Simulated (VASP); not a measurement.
Wanted: the native input for a VASP 6.6.1 run.

| Property | Result |
| --- | --- |
| Task | single point |
| Functional | PBE |
| Potentials or basis | VASP PAW PBE potentials, release 64 (Si, S, Se) |
| Cutoff | 520 eV |
| k mesh | 6 × 6 × 1 |
| Occupations | gaussian, width 0.01 eV |
| Spin | no spin polarisation |
| Dipole correction | yes |
| Further INCAR settings | ALGO = Normal; EDIFF = 1e-06; NBANDS = 15 |

The structure of SiSeS lies in POSCAR:

```
SiSeS
1.0
    3.3923958128      0.0000000000      0.0000000000
   -1.6961979064      2.9379009536      0.0000000000
    0.0000000000      0.0000000000     29.1716634352
Si S Se
1 1 1
Direct
    0.0000000000      0.0000000000      0.3102008458
    0.3333333333      0.6666666667      0.3544682641
    0.6666666667      0.3333333333      0.2608866117
```

The input as run:

INCAR

```
SYSTEM = SiSeS
  PREC = Accurate
  ENCUT = 520
  EDIFF = 1E-6
  ISMEAR = 0
  SIGMA = 0.01
  LREAL = .False.
  LASPH = .True.
  NELM = 80
  ALGO = Normal
  ISIF = 2
  LWAVE = .False.
  LCHARG = .False.
  LDIPOL = .True.
  IDIPOL = 3
  DIPOL = 0.5 0.5 0.309
  GGA = PE
  NBANDS = 15
```

KPOINTS

```
regular mesh
0
Gamma
  6 6 1
  0 0 0
```

Potentials or basis: VASP PAW PBE potentials, release 64 (Si, S, Se).

Run with:

```sh
$ cat potpaw_PBE.64/Si/POTCAR potpaw_PBE.64/S/POTCAR potpaw_PBE.64/Se/POTCAR > POTCAR
$ mpirun -np 1 vasp_std > vasp.out
```

It gave:

```yaml
Largest_force: 0.274 eV/Å
Band_gap_on_the_k_mesh: 0.77 eV, indirect (least direct gap 1.45 eV)
```

It took 65 s on 1 thread of Intel(R) Xeon(R) Platinum 8488C (Sapphire Rapids) (shared host), peak memory 0.42 GiB.
